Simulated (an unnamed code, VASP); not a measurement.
## One calculation of AlNi, two programs

The input INCAR:

```
ALGO = Fast
EDIFF = 1E-6
ENCUT = 520
GGA = PE
ISIF = 2
ISMEAR = 0
LASPH = T
LCHARG = F
LREAL = F
LWAVE = F
NBANDS = 14
NELM = 100
PREC = Accurate
SIGMA = 0.15
```

Contents of KPOINTS:

```
k-points
0
Gamma
  16 16 16
```

Contents of POSCAR:

```
AlNi
1.0
    2.1107312062     -2.1106962774      0.0000000000
    2.1107312062      2.1106962774      0.0000000000
    0.0000000000      0.0000000000      3.0551000000
Al Ni
1 1
Direct
    0.0000000000      0.0000000000      0.0000000000
    0.5000000000      0.5000000000      0.5000000000
```

Input for the unnamed code:

```yaml
crystal:
  lattice:
    - [2.1107312062, -2.1106962774, 0.0]
    - [2.1107312062, 2.1106962774, 0.0]
    - [0.0, 0.0, 3.0551]
  atoms:
    - { symbol: Al, position: [0.0, 0.0, 0.0] }
    - { symbol: Ni, position: [0.5, 0.5, 0.5] }
basis:
  ecutwfc: 520.0
kpoints:
  mp_grid: { grid: [16, 16, 16] }
hamiltonian:
  xc: pbe
  pseudopotentials: { kind: paw, paw: { folder: soft_1 } }
scf:
  occupations: { method: gaussian, width: 0.15 }
output:
  forces: true
  stress: true
  eigenvalues: true
```

Alike in both runs: task single point; functional PBE; k mesh 16 × 16 × 16; occupations gaussian, width 0.15 eV; no spin polarisation.

|  | VASP | unnamed code |
| --- | --- | --- |
| version | VASP 6.6.1 | unnamed code |
| potentials or method | VASP PAW PBE potentials, release 64 (Al, Ni) | scalar-relativistic, plane waves, PAW |
| plane-wave cutoff (eV) | 520 | 520 |
| valence electrons in the cell | 13 | 21 |

VASP gave:

| Item | Value |
| --- | --- |
| gap on the k mesh at the Fermi level (eV) | none |
| pressure (GPa) | -14.4 |
| traceless stress, the component that is largest in VASP (GPa) | -0.69 |

Problem. Estimate the unnamed code's values.

Solution. gap on the k mesh at the Fermi level (eV): none; pressure (GPa): -14.4; traceless stress, the component that is largest in VASP (GPa): -0.67.

A gap of «none» marks a metal or a gap that the smearing closes. The functional is the same, so the differences come from potentials, cutoffs and numerics. VASP's potentials hold 13 valence electrons a cell and the unnamed code's 21, so a difference there can come from the potentials and not from the codes. The unnamed code's warnings: near symmetry operations not taken.

Time and hardware:

- unnamed code: 17 s of wall time on 2 threads of an Arm Neoverse N1, started by `dft run input.yaml --threads 2 --pin off --max-ram 4096MiB --backend cpu --events-out ev --progress --plain --runs-dir out`.

Each time is that of a single run on a shared host, so it is rough. A time includes anything else that the run computed. The unnamed code was a development build.
